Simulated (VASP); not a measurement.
# ZnSe (R3m) in VASP: relaxation of the atoms with LDA

Aim: the relaxation of the atoms of ZnSe with LDA.

All numbers are computed with VASP 6.6.1; they aren't measurements. Logs are shortened: lines on timing, memory, paths and dates and some standing lists are left out, and cuts for length are marked.

### 1 The cell of the first run

It takes space group R3m (No. 160, trigonal). The conventional cell has a = 3.918 Å, b = 3.918 Å, c = 9.836 Å, α = 90.00°, β = 90.00°, γ = 120.00°. Zn (site symmetry 3m) has 4 Se at 2.42 to 2.43 Å within 3.2 Å. Se (site symmetry 3m) has 4 Zn at 2.42 to 2.43 Å within 3.2 Å.

### 2 Relaxation of the atoms, LDA (strained cell)

Input file INCAR:

```
SYSTEM = ZnSe
PREC = Accurate ; ENCUT = 450
EDIFF = 1E-7 ; ISMEAR = 0
SIGMA = 0.02 ; LREAL = .False.
LASPH = .True. ; NELM = 120
ALGO = Normal ; ISIF = 2
LWAVE = .False. ; LCHARG = .False.
GGA = CA ; IBRION = 2
NSW = 60 ; EDIFFG = -0.002
GGA_COMPAT = .False. ; NELMIN = 4
```

Input file KPOINTS:

```
regular mesh
0
Gamma
  9 9 9
  0 0 0
```

Input file POSCAR:

```
ZnSe
1.0
    0.0460447595      2.8163275308      2.8163275308
    2.8163275308      0.0460447595      2.8163275308
    2.8163275308      2.8163275308      0.0460447595
Zn Se
1 1
Direct
    0.0014061737      0.0014061737      0.0014061737
    0.2485938263      0.2485938263      0.2485938263
```

Potentials or basis: VASP PAW LDA potentials, release 64 (Zn, Se).

Command:

```console
> cat potpaw_LDA.64/Zn/POTCAR potpaw_LDA.64/Se/POTCAR > POTCAR
> mpirun -np 1 vasp_std > vasp.out
```

OUTCAR:

```text
SYSTEM = ZnSe
   PREC = Accurate
   ENCUT = 450
   EDIFF = 1E-7
   ISMEAR = 0
   LREAL = .False.
   LASPH = .True.
   NELM = 120
   ISIF = 2
   GGA = CA
   IBRION = 2
   NSW = 60
   EDIFFG = -0.002
   NELMIN = 4

 ion  position               nearest neighbor table
   1  0.001  0.001  0.001-   2 2.42   2 2.42   2 2.42   2 2.43
   2  0.249  0.249  0.249-   1 2.42   1 2.42   1 2.42   1 2.43

  LATTYP: Found a trigonal (rhomboedric) cell.
 ALAT       =     3.9831547348
 COS(alpha) =     0.5162802203

  Lattice vectors:

 A1 = (   0.0460447595,   2.8163275308,   2.8163275308)
 A2 = (   2.8163275308,   0.0460447595,   2.8163275308)
 A3 = (   2.8163275308,   2.8163275308,   0.0460447595)

Analysis of symmetry for initial positions (statically):
=====================================================================
 Subroutine PRICEL returns:
 Original cell was already a primitive cell.

 Routine SETGRP: Setting up the symmetry group for a
 trigonal (rhombohedral) supercell.

 Subroutine GETGRP returns: Found  6 space group operations
 (whereof  6 operations were pure point group operations)
 out of a pool of 12 trial point group operations.

The static configuration has the point symmetry C_3v.

Analysis of symmetry for dynamics (positions and initial velocities):
=====================================================================
 Subroutine PRICEL returns:
 Original cell was already a primitive cell.

 Routine SETGRP: Setting up the symmetry group for a
 trigonal (rhombohedral) supercell.

 Subroutine GETGRP returns: Found  6 space group operations
 (whereof  6 operations were pure point group operations)
 out of a pool of 12 trial point group operations.

The dynamic configuration has the point symmetry C_3v.

 Subroutine INISYM returns: Found  6 space group operations
 (whereof  6 operations are pure point group operations),
 and found     1 'primitive' translations

----------------------------------------------------------------------------------------

                                     Primitive cell

  volume of cell :      43.5810

  direct lattice vectors                    reciprocal lattice vectors
     0.046044759  2.816327531  2.816327531    -0.181950438  0.179023543  0.179023543
     2.816327531  0.046044759  2.816327531     0.179023543 -0.181950438  0.179023543
     2.816327531  2.816327531  0.046044759     0.179023543  0.179023543 -0.181950438
[... 93 lines left out ...]
   TEBEG  =    0.0;   TEEND  =   0.0 temperature during run
   PSTRESS=    0.0 pullay stress
   NELECT =      18.0000    total number of electrons
   NUPDOWN=      -1.0000    fix difference up-down
   EMIN   =  10.00;   EMAX   =-10.00  energy-range for DOS
   EFERMI =   0.00;   METHOD = LEGACY
   ISMEAR =     0;   SIGMA  =   0.02  broadening in eV -4-tet -1-fermi 0-gaus
   EFERMI_NEDOS =   21; number of points for ismear=-14 and -15
   IALGO  =     38    algorithm
   IMIX   =      4    mixing-type and parameters
     AMIX     =   0.40;   BMIX     =  1.00
     AMIX_MAG =   1.60;   BMIX_MAG =  1.00
  volume/ion in A,a.u.               =      21.79       147.05
  Fermi-wavevector in a.u.,A,eV,Ry     =   1.219177  2.303910 20.223586  1.486392
  Thomas-Fermi vector in A             =   2.354438
   LORBIT       =      0    0 simple, 1 ext, 2 COOP (PROOUT), +10 PAW based schemes
   GGA     = CA    functional components
   LHFCALC =     F    Hartree Fock is set to
   AEXX    =    0.0000 exact exchange contribution
   IVDW    =     0    specifies the selected vdW correction
   LEPSILON=     F    determine dielectric tensor
   LRPA    =     F    only Hartree local field effects (RPA)
 conjugate gradient relaxation of ions
 non-spin polarized calculation
 Gauss-broadening in eV      SIGMA  =   0.02
  energy-cutoff  :      450.00
  volume of cell :       43.58
 maximum number of plane-waves:       961
   NGX = 13   NGY = 13   NGZ = 13

 number of electron      17.9999995 magnetization

 Free energy of the ion-electron system (eV)
  ---------------------------------------------------
  ext. energy  EPLUGINS =         0.00000000
  ---------------------------------------------------
  free energy    TOTEN  =        -7.36720202 eV

  energy without entropy =       -7.36720202  energy(sigma->0) =       -7.36720202

 E-fermi :   2.0574     XC(G=0):  -9.8932

 val. band max:        1.9508705076   @ k =   0.0000   0.0000   0.0000
 cond. band min:       3.1348113670   @ k =   0.0000   0.0000   0.0000
 fundamental gap:      1.1839408593
 Fermi energy:         2.0573572612

 k-point     1 :       0.0000    0.0000    0.0000
  band No.  band energies     occupation
      1     -11.6780      2.00000
      2      -4.9537      2.00000
      3      -4.9404      2.00000
      4      -4.9404      2.00000
      5      -4.5467      2.00000
      6      -4.5467      2.00000
      7       1.7897      2.00000
      8       1.9509      2.00000
      9       1.9509      2.00000
     10       3.1348      0.00000
     11       7.3999      0.00000
     12       7.6913      0.00000
     13       7.6913      0.00000
[... 354 lines left out ...]
  band No.  band energies     occupation
      1     -10.5517      2.00000
      2      -4.9368      2.00000
      3      -4.6845      2.00000
      4      -4.6785      2.00000
      5      -4.4946      2.00000
      6      -4.3990      2.00000
      7      -2.9692      2.00000
      8      -0.4953      2.00000
      9      -0.3187      2.00000
     10       4.6330      0.00000
     11       5.3107      0.00000
     12      12.3289      0.00000
     13      12.8979      0.00000

 [... further k-points ...]

------------------------ aborting loop because EDIFF is reached ----------------------------------------

  FORCE on cell =-STRESS in cart. coord.  units (eV):
  Direction    XX          YY          ZZ          XY          YZ          ZX
  --------------------------------------------------------------------------------------
  -------------------------------------------------------------------------------------
  Total       -0.1222061     -0.1222061     -0.1222061     -0.1948680     -0.1948680     -0.1948680
  in kB       -4.4926886     -4.4926886     -4.4926886     -7.1639747     -7.1639747     -7.1639747
  external PRESSURE =      -4.4926886 kB  Pullay stress =       0.0000000 kB

 VOLUME and BASIS-vectors are now :
 -----------------------------------------------------------------------------
  energy-cutoff  :      450.00
  volume of cell :       43.58
      direct lattice vectors                 reciprocal lattice vectors
     0.046044759  2.816327531  2.816327531    -0.181950438  0.179023543  0.179023543
     2.816327531  0.046044759  2.816327531     0.179023543 -0.181950438  0.179023543
     2.816327531  2.816327531  0.046044759     0.179023543  0.179023543 -0.181950438

 POSITION                                       TOTAL-FORCE (eV/Angst)
 -----------------------------------------------------------------------------------
      0.00799      0.00799      0.00799         0.000522      0.000522      0.000522
      1.41169      1.41169      1.41169        -0.000522     -0.000522     -0.000522
 -----------------------------------------------------------------------------------
    total drift:                               -0.000412     -0.000412     -0.000412

  FREE ENERGIE OF THE ION-ELECTRON SYSTEM (eV)
  ---------------------------------------------------
  free  energy   TOTEN  =        -7.3672020173 eV

  energy  without entropy=       -7.3672020173  energy(sigma->0) =       -7.36720202

 reached required accuracy - stopping structural energy minimisation
```

CONTCAR:

```text
ZnSe
   1.00000000000000
     0.0460447595000000    2.8163275308000002    2.8163275308000002
     2.8163275308000002    0.0460447595000000    2.8163275308000002
     2.8163275308000002    2.8163275308000002    0.0460447595000000
  Zn              Se
     1     1
Direct
     0.0014061736999977    0.0014061736999977    0.0014061736999977
     0.2485938263000023    0.2485938263000023    0.2485938263000023

  0.00000000E+00  0.00000000E+00  0.00000000E+00
  0.00000000E+00  0.00000000E+00  0.00000000E+00
```

Run time: 41 s. Hardware: 1 thread of Oxide Virtual Turin-like, shared host; peak memory 0.14 GiB.

Results:

```
Free energy             : -7.3672 eV
Pressure after relaxing : -0.4 GPa
Band gap on the k mesh  : 1.18 eV
```

Final structure:
```xyz
2
Lattice="0.0460 2.8163 2.8163 2.8163 0.0460 2.8163 2.8163 2.8163 0.0460" Properties=species:S:1:pos:R:3 pbc="T T T"
Zn    0.0080    0.0080    0.0080
Se    1.4117    1.4117    1.4117
```

Caveat: the cell differs from its parent crystal (strained cell).
